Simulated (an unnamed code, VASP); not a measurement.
## Two plane-wave programs on ZrZnN

Contents of INCAR:

```
SYSTEM = ZrZnN
PREC = Accurate
ENCUT = 1330
EDIFF = 1E-7
ISMEAR = 0
SIGMA = 0.1
LREAL = .FALSE.
LASPH = .TRUE.
NELM = 120
ALGO = Normal
ISIF = 3
LWAVE = .FALSE.
LCHARG = .FALSE.
GGA = PE
IBRION = 2
NSW = 90
EDIFFG = -0.04
GGA_COMPAT = .FALSE.
NELMIN = 4
```

The input KPOINTS:

```
Automatic mesh
0
G
  6 6 6
  0 0 0
```

The input POSCAR:

```
ZrZnN
1.0
    3.5645439100      0.0000000000      0.0000000000
   -1.7822719600      3.0869855800      0.0000000000
    0.0000000000      0.0000000000      3.5603747700
Zr Zn N
1 1 1
Direct
    0.0000000000      0.0000000000      0.5000000000
    0.3333333300      0.6666666700      0.0000000000
    0.6666666700      0.3333333300      0.5000000000
```

Input for the unnamed code:

```yaml
crystal:
  lattice:
    - [3.56454391, 0.0, 0.0]
    - [-1.78227196, 3.08698558, 0.0]
    - [0.0, 0.0, 3.56037477]
  atoms:
    - { symbol: Zr, position: [0.0, 0.0, 0.5] }
    - { symbol: Zn, position: [0.33333333, 0.66666667, 0.0] }
    - { symbol: "N", position: [0.66666667, 0.33333333, 0.5] }
basis:
  ecutwfc: 420
kpoints:
  mp_grid: { grid: [6, 6, 6] }
hamiltonian:
  xc: pbe
scf:
  occupations: { method: gaussian, width: 0.1 }
  lower_state_search: "off"
output:
  forces: true
  stress: true
  eigenvalues: true
relax:
  adjacent_minimum: "off"
  f_tol: 0.04
  max_steps: 70
  cell: { stress_tol: 0.4 }
```

Change from the starting cell: species swapped into the TaBeB type (P-6m2, No. 187).

Alike in both runs: task relaxation of cell and atoms; functional PBE; k mesh 6 × 6 × 6; occupations gaussian, width 0.1 eV; no spin polarisation.

```csv
,VASP,unnamed code
version,VASP 6.6.1,unnamed code
potentials or method,"VASP PAW PBE potentials, release 64 (Zr_sv, Zn, N_h)","scalar-relativistic, plane waves, PAW"
plane-wave cutoff (eV),1330,420
valence electrons in the cell,29,29
```

```tsv
	VASP	unnamed code	unnamed code less VASP
gap on the k mesh at the Fermi level, each at its own relaxed structure (eV)	none	none	-
relaxed volume (Å³/atom)	17.56	17.52	-0.035
relaxed length of the cell vector where the two differ most in proportion (Å)	4.739	4.735	-0.0046
```

A gap of «none» marks a metal or a gap that the smearing closes.

Noted on VASP's run: the volume moved by over 15 %.

How long it took:

- unnamed code: 41 s of wall time on 1 thread of an Arm Neoverse V1, started by `dft run input.yaml --threads 1 --pin off --max-ram 2560MiB --backend cpu --events-out ev --progress --plain --runs-dir out`.

Each time is that of a single run on a shared host, so it is rough. The unnamed code's time covers its whole relaxation, of 11 steps. The unnamed code was a development build.
